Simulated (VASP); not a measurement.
# Co (Fddd) in VASP: notebook, part 2 of 2

VASP 6.6.1. The steps go on from the part before.

## Step 3: Single point, BLYP (12.83 Å³/atom)

This run uses another cell than the first one, of 12.83 Å³/atom.

File INCAR:

```
SYSTEM = Co
PREC = Accurate ; ENCUT = 520
EDIFF = 1E-6 ; ISMEAR = -1
SIGMA = 0.1 ; LREAL = .FALSE.
LASPH = .TRUE. ; NELM = 60
ALGO = Normal ; ISIF = 2
LWAVE = .FALSE. ; LCHARG = .FALSE.
GGA = B5 ; ALDAX = 1.0
AGGAX = 1.0 ; AGGAC = 1.0
ALDAC = 0.0 ; NBANDS = 16
```

File KPOINTS:

```
Automatic mesh
0
G
  16 16 11
  0 0 0
```

File POSCAR:

```
Co
1.0
   -2.2420559190      2.2420737525      1.2759921885
    2.2420737525     -2.2420559190      1.2759921885
    2.2429990139      2.2429990139     -1.2759595264
Co
2
Direct
    0.0000023959      0.9999976041      1.0000000000
    0.7499976041      0.2500023959      0.5000000000
```

Potentials or basis: VASP PAW PBE potentials, release 64 (Co).

Launch:

```sh
cat potpaw_PBE.64/Co/POTCAR > POTCAR
mpirun -np 1 vasp_std > vasp.out
```

OUTCAR:

```text
SYSTEM = Co
   PREC = Accurate
   ENCUT = 520
   EDIFF = 1E-6
   ISMEAR = -1
   LREAL = .FALSE.
   LASPH = .TRUE.
   NELM = 60
   ISIF = 2
   GGA = B5

 ion  position               nearest neighbor table
   1  0.000  1.000  0.000-   2 2.33   2 2.33   2 2.33   2 2.33   2 2.95   2 2.95   2 2.95   2 2.95

   2  0.750  0.250  0.500-   1 2.33   1 2.33   1 2.33   1 2.33   1 2.95   1 2.95   1 2.95   1 2.95

  LATTYP: Found a base centered monoclinic cell.
 ALAT       =     2.5519843771
 B/A-ratio  =     2.4849356656
 C/A-ratio  =     1.3397761762
 COS(beta)  =    -0.3731779428

  Lattice vectors:

 A1 = (  -2.2420559190,   2.2420737525,   1.2759921885)
 A2 = (   2.2420737525,  -2.2420559190,   1.2759921885)
 A3 = (   2.2429990139,   2.2429990139,  -1.2759595264)

Analysis of symmetry for initial positions (statically):
=====================================================================
 Subroutine PRICEL returns:
 Original cell was already a primitive cell.

 Routine SETGRP: Setting up the symmetry group for a
 base centered monoclinic supercell.

[... 166 lines left out ...]
  energy without entropy =      -10.70845729  energy(sigma->0) =      -10.79857189

 E-fermi :   8.3573     XC(G=0): -11.7930

 val. band max:        8.3571523792   @ k =   0.2500   0.1250   0.1818
 cond. band min:       8.3574132563   @ k =  -0.2500   0.2500   0.3636
 fundamental gap:      0.0002608771
 Fermi energy:         8.3572721680

 k-point     1 :       0.0000    0.0000    0.0000
  band No.  band energies     occupation
      1       0.7920      2.00000
      2       4.6854      2.00000
      3       5.5199      2.00000
      4       6.0478      2.00000
      5       6.4588      2.00000
      6       7.8198      1.99078
[... 433 lines left out ...]
      3       5.5345      2.00000
      4       6.0303      2.00000
      5       6.4368      2.00000
      6       7.8115      1.99151
[... 8 lines left out ...]
     15      22.1828      0.00000
     16      29.4796      0.00000

 [... further k-points ...]

------------------------ aborting loop because EDIFF is reached ----------------------------------------

  FORCE on cell =-STRESS in cart. coord.  units (eV):
  Direction    XX          YY          ZZ          XY          YZ          ZX
  --------------------------------------------------------------------------------------
  -------------------------------------------------------------------------------------
  Total       -1.8983370     -1.8983370     -1.7194183      0.0000138      0.0000161      0.0000161
  in kB     -118.4941527   -118.4941527   -107.3260517      0.0008583      0.0010072      0.0010075
  external PRESSURE =    -114.7714524 kB  Pullay stress =       0.0000000 kB

 VOLUME and BASIS-vectors are now :
 -----------------------------------------------------------------------------
  energy-cutoff  :      520.00
  volume of cell :       25.67
      direct lattice vectors                 reciprocal lattice vectors
    -2.242055919  2.242073753  1.275992189    -0.000049736  0.222958980  0.391850371
     2.242073753 -2.242055919  1.275992189     0.222958980 -0.000049736  0.391850371
     2.242999014  2.242999014 -1.275959526     0.222914950  0.222914950 -0.000003116

 POSITION                                       TOTAL-FORCE (eV/Angst)
 -----------------------------------------------------------------------------------
      2.24206     -2.24205      1.27599        -0.000042      0.000042      0.000000
      0.00049      2.24253      0.63801         0.000042     -0.000042     -0.000000
 -----------------------------------------------------------------------------------
    total drift:                               -0.000000     -0.000000      0.000000

  FREE ENERGIE OF THE ION-ELECTRON SYSTEM (eV)
  ---------------------------------------------------
  free  energy   TOTEN  =       -10.8886864876 eV

  energy  without entropy=      -10.7084572869  energy(sigma->0) =      -10.79857189
```

It took 7.5 min on 1 thread of Intel Xeon 8259CL, shared host; peak memory 0.38 GiB.

Results:

```
Free energy            : -10.8887 eV
Pressure               : -11.5 GPa
Band gap on the k mesh : zero (bands 9 and 10 overlap by 1.07 eV)
```

Levels at points of the mesh, in eV from the Fermi level:
```csv
k point,band 5,band 6,band 7,band 8,band 9,band 10,band 11,band 12,band 13,band 14
"(0.00, 0.00, 0.00)",-1.90,-0.54,-0.54,-0.48,-0.48,0.46,0.98,6.74,6.76,12.93
"(0.50, 0.00, 0.00)",-1.22,-1.05,-0.83,-0.29,0.23,0.31,1.64,4.38,7.67,8.20
"(0.50, 0.50, 0.00)",-1.82,-1.82,-0.72,-0.72,0.00,0.00,0.30,0.30,12.64,12.64
```

Caveat: the cell stands under tension; the PAW data sets were made with another functional, which shifts forces and pressure a little; the run has no spin polarisation. Spin polarisation is off, so any magnetic state and its effect on volume and gap are missing.

## Step 4: Single point, BLYP (13.31 Å³/atom)

This run uses another cell than the first one, of 13.31 Å³/atom.

File INCAR:

```
PREC = Accurate
ENCUT = 520
EDIFF = 1E-6
ISMEAR = -1
SIGMA = 0.1
LREAL = F
LASPH = T
NELM = 60
ALGO = Normal
ISIF = 2
LWAVE = F
LCHARG = F
GGA = B5
ALDAX = 1.0
AGGAX = 1.0
AGGAC = 1.0
ALDAC = 0.0
NBANDS = 16
```

File KPOINTS:

```
regular mesh
0
Gamma
  16 16 11
```

File POSCAR:

```
Co
1.0
   -2.2694007593      2.2694188103      1.2915546026
    2.2694188103     -2.2694007593      1.2915546026
    2.2703553565      2.2703553565     -1.2915215422
Co
2
Direct
    0.0000023959      0.9999976041      1.0000000000
    0.7499976041      0.2500023959      0.5000000000
```

Launch:

```sh
cat potpaw_PBE.64/Co/POTCAR > POTCAR
mpirun -np 1 vasp_std > vasp.out
```

It took 8.2 min on 1 thread of Intel Xeon 8259CL, shared host; peak memory 0.39 GiB.

The run converged. Its results:

```yaml
Free_energy: -10.8088 eV
Pressure: -15.4 GPa
Band_gap_on_the_k_mesh: zero (bands 9 and 10 overlap by 1.02 eV)
```

Stress tensor (GPa, compression positive):
```
-15.86   0.00   0.00
  0.00 -15.86   0.00
  0.00   0.00 -14.33
```

Levels at points of the mesh, in eV from the Fermi level:
```tsv
k point	band 6	band 7	band 8	band 9	band 10	band 11	band 12	band 13
(0.00, 0.00, 0.00)	-0.51	-0.51	-0.46	-0.46	0.43	0.93	6.59	6.61
(0.50, 0.00, 0.00)	-1.00	-0.78	-0.27	0.22	0.30	1.59	4.19	7.47
(0.50, 0.50, 0.00)	-1.73	-0.69	-0.69	0.00	0.00	0.28	0.28	12.32
```

Caveat: the cell stands under tension; the PAW data sets were made with another functional, which shifts forces and pressure a little; the run has no spin polarisation. Spin polarisation is off, so any magnetic state and its effect on volume and gap are missing.

## Step 5: Summary

| cell | gap on the mesh (eV) | pressure (GPa) |
| --- | --- | --- |
| a = 3.375, b = 3.375, c = 3.376 Å, angles 98.0, 98.0, 136.2°, 2 atoms | none | -6.5 |
| a = 3.418, b = 3.418, c = 3.419 Å, angles 98.0, 98.0, 136.2°, 2 atoms | none | -11.5 |
| a = 3.460, b = 3.460, c = 3.461 Å, angles 98.0, 98.0, 136.2°, 2 atoms | none | -15.4 |

Alike in all rows: task single point; level BLYP; potentials or basis VASP PAW PBE potentials, release 64 (Co); no spin polarisation; k mesh 16 × 16 × 11; cutoff (eV) 520; smearing fermi-dirac 0.1 eV.

Caveats: the cell stands under tension; the PAW data sets were made with another functional, which shifts forces and pressure a little; the run has no spin polarisation.

Total energies depend on the potentials used, so only differences within one code and one set of settings carry meaning.
